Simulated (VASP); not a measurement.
A run of VASP 6.6.1 is set up as follows.

POSCAR

```
Al3GaAs4
1.0
    6.6548864642     -2.0081676573     -0.0020383609
    6.6548864642      2.0081676573     -0.0020383609
   -1.2120759796      0.0000000000      6.8416559876
Al Ga As
3 1 4
Direct
    0.0002360241      0.0002360241      0.0002358555
    0.5002303334      0.5002303334      0.4998072213
    0.2496328690      0.2496328690      0.7503465703
    0.7500006113      0.7500006113      0.2498914746
    0.5623842110      0.5623842110      0.1872654341
    0.0622167530      0.0622167530      0.6873541220
    0.8126054063      0.8126054063      0.9371196370
    0.3126937918      0.3126937918      0.4379796852
```

The input INCAR.step1:

```
  ALGO = Normal
  EDIFF = 1E-5
  ENCUT = 520
  GGA = PE
  ISIF = 2
  ISMEAR = 0
  KPAR = 2
  LASPH = True
  LCHARG = False
  LREAL = False
  LWAVE = True
  NBANDS = 31
  NELM = 60
  PREC = Accurate
  SIGMA = 0.01
```

The input INCAR.step2:

```
  AEXX = 0.25
  ALGO = Normal
  EDIFF = 1E-7
  ENCUT = 520
  GGA = PE
  ISIF = 2
  ISMEAR = 0
  ISTART = 1
  KPAR = 2
  LASPH = True
  LCHARG = False
  LHFCALC = True
  LREAL = False
  LWAVE = False
  NBANDS = 31
  NELM = 60
  PREC = Accurate
  PRECFOCK = Fast
  SIGMA = 0.01
```

KPOINTS

```
k-points
0
Gamma
  4 4 2
```

Potentials or basis: VASP PAW PBE potentials, release 64 (Al, Ga_d, As).

The run is started by

```console
$ cat potpaw_PBE.64/Al/POTCAR potpaw_PBE.64/Ga_d/POTCAR potpaw_PBE.64/As/POTCAR > POTCAR
$ cp INCAR.step1 INCAR
$ mpirun -np 2 vasp_std > vasp.out
$ cp INCAR.step2 INCAR
$ mpirun -np 2 vasp_std > vasp.out
```

(1) What does it give for the largest force?

(2) Predict the band gap on the k mesh.

Answers

(1) 0.045 eV/Å.

(2) 2.74 eV (least direct gap 2.88 eV).

Caveat: the k points lie up to 0.46 Å⁻¹ apart; the PAW data sets were made with another functional, which shifts forces and pressure a little.

Cost: the PBE0 single point behind this (8 atoms in its input) took 35 min on 2 MPI ranks of Intel Xeon Platinum 8259CL (Skylake/Cascade Lake). The host was shared with other jobs.
